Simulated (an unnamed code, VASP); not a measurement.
**ScH2 in VASP and in the unnamed code**

```xyz
3
Lattice="3.4004 0.0000 0.0000 -1.7002 2.9448 0.0000 0.0000 0.0000 3.6189" Properties=species:S:1:pos:R:3 pbc="T T T"
Sc    0.0000    0.0000    0.0000
H     0.0000    1.9632    0.0000
H     1.7002    0.9816    0.0000
```

Alike in both runs: functional PBE; k mesh 18 × 18 × 12; occupations gaussian, width 0.1 eV; no spin polarisation.

The unnamed code relaxed the structure, and its values are those at the end. VASP's run is a single point on that final structure, the one shown.

|  | VASP | unnamed code |
| --- | --- | --- |
| version | VASP 6.6.1 | unnamed code |
| potentials or method | VASP PAW PBE potentials, release 64 (Sc_sv, H), cutoff 520 eV | scalar-relativistic, plane waves, PAW |
| valence electrons in the cell | 13 | 13 |

VASP gave:

```
gap on the k mesh at the Fermi level (eV) : none
pressure (GPa)                            : 0.1
```

**Question.** What did the unnamed code give for the same quantities?

**Answer.** gap on the k mesh at the Fermi level (eV): none; pressure (GPa): 0.0.

A gap of «none» marks a metal or a gap that the smearing closes.

How long it took:

|  | VASP | unnamed code |
| --- | --- | --- |
| wall time | not given | 11 s |
| run on | 1 core | 1 thread |
| processor | Intel Xeon Platinum 8488C (Sapphire Rapids) | Arm Neoverse V2 |
| launch command | `mpirun -np 1 vasp_std > vasp.out` | `dft run input.yaml --threads 1 --pin off --max-ram 2048MiB --backend cpu --events-out ev --progress --plain --runs-dir out` |

Each time is that of a single run on a shared host, so it is rough. The unnamed code's time covers its whole relaxation, of 2 steps. The unnamed code was a development build.
